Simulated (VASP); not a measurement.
Ti: single point with LDA

The system is Ti.

```xyz
1
Lattice="0.0000 2.1873 1.8743 2.1873 0.0000 1.8743 2.1873 2.1873 0.0000" Properties=species:S:1:pos:R:3 pbc="T T T"
Ti    0.0000    0.0000    0.0000
```

| Item | Value |
| --- | --- |
| Program | VASP 6.6.1 |
| Task | single point |
| Functional | LDA |
| Potentials or basis | VASP PAW LDA potentials, release 64 (Ti_sv) |
| Cutoff | 520 eV |
| k mesh | 22 × 22 × 22 |
| Occupations | gaussian, width 0.15 eV |
| Spin | no spin polarisation |

| Item | Value |
| --- | --- |
| Pressure | -11.5 GPa |
| Band gap on the k mesh | zero (bands 6 and 7 overlap by 1.50 eV) |

Stress tensor (GPa, compression positive):
```
-12.47   0.00   0.00
  0.00 -12.47   0.00
  0.00   0.00  -9.48
```

Levels at points of the mesh, in eV from the Fermi level:
| k point | band 2 | band 3 | band 4 | band 5 | band 6 | band 7 | band 8 | band 9 | band 10 | band 11 |
| --- | --- | --- | --- | --- | --- | --- | --- | --- | --- | --- |
| (0.00, 0.00, 0.00) | -32.28 | -32.28 | -32.27 | -5.89 | 0.64 | 0.64 | 1.65 | 1.70 | 2.83 | 15.60 |
| (0.50, 0.00, 0.00) | -32.91 | -32.43 | -32.29 | -2.46 | 0.13 | 0.78 | 1.50 | 3.14 | 3.75 | 7.99 |
| (0.50, 0.50, 0.00) | -32.83 | -32.61 | -32.61 | -2.31 | -1.82 | 3.45 | 3.74 | 3.74 | 4.87 | 9.91 |
| (0.50, 0.00, 0.50) | -32.88 | -32.51 | -32.38 | -2.45 | -1.31 | 1.98 | 3.26 | 3.31 | 4.01 | 9.34 |

It took 2.3 min on 1 thread of Intel(R) Xeon(R) Platinum 8559C (Emerald Rapids), on a shared host, peak memory 0.27 GiB.

Caveat: the cell stands under tension.
